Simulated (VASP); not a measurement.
Input of a VASP 6.6.1 run:

The input POSCAR:

```
Pb
1.0
   -3.0902359875      3.0646163453      1.6730439667
    3.0646163453     -3.0902359875      1.6730439667
    3.1359093057      3.1359093057     -1.7199663883
Pb
2
Direct
    0.9988872412      0.0011127588      0.0000000000
    0.7511127588      0.2488872412      0.5000000000
```

INCAR.step1

```
SYSTEM = Pb
PREC = Accurate
ENCUT = 520
ISMEAR = -1
SIGMA = 0.1
LREAL = .FALSE.
LASPH = .TRUE.
NELM = 100
ISYM = 0
NBANDS = 21
GGA = PE
ALGO = Normal
EDIFF = 1E-4
LWAVE = .TRUE.
LCHARG = .FALSE.
```

INCAR.step2

```
SYSTEM = Pb
PREC = Accurate
ENCUT = 520
EDIFF = 1E-6
ISMEAR = -1
SIGMA = 0.1
LREAL = .FALSE.
LASPH = .TRUE.
NELM = 100
ALGO = Normal
ISIF = 2
LWAVE = .FALSE.
LCHARG = .TRUE.
METAGGA = R2SCAN
LMIXTAU = .TRUE.
LELF = .TRUE.
LVHAR = .TRUE.
ISYM = 0
NBANDS = 21
ISTART = 1
```

Contents of KPOINTS:

```
regular mesh
0
G
  11 11 7
  0 0 0
```

Potentials or basis: VASP PAW PBE potentials, release 64 (Pb_d).

Launch:

```sh
$ cat potpaw_PBE.64/Pb_d/POTCAR > POTCAR
$ cp INCAR.step1 INCAR
$ mpirun -np 1 vasp_std > vasp.out
$ cp INCAR.step2 INCAR
$ mpirun -np 1 vasp_std > vasp.out
```

Estimate the pressure.

0.0 GPa.

Predict the band gap on the k mesh.

zero (bands 14 and 15 overlap by 3.16 eV).

Caveat: the PAW data sets were made with another functional, which shifts forces and pressure a little; spin-orbit coupling is left out, which moves the levels of the heavy elements.

The r2SCAN single point behind this (2 atoms in its input) needed 44 min (wall time) on one MPI rank of Intel Xeon 8259CL. The host was shared with other jobs, which can slow a run.
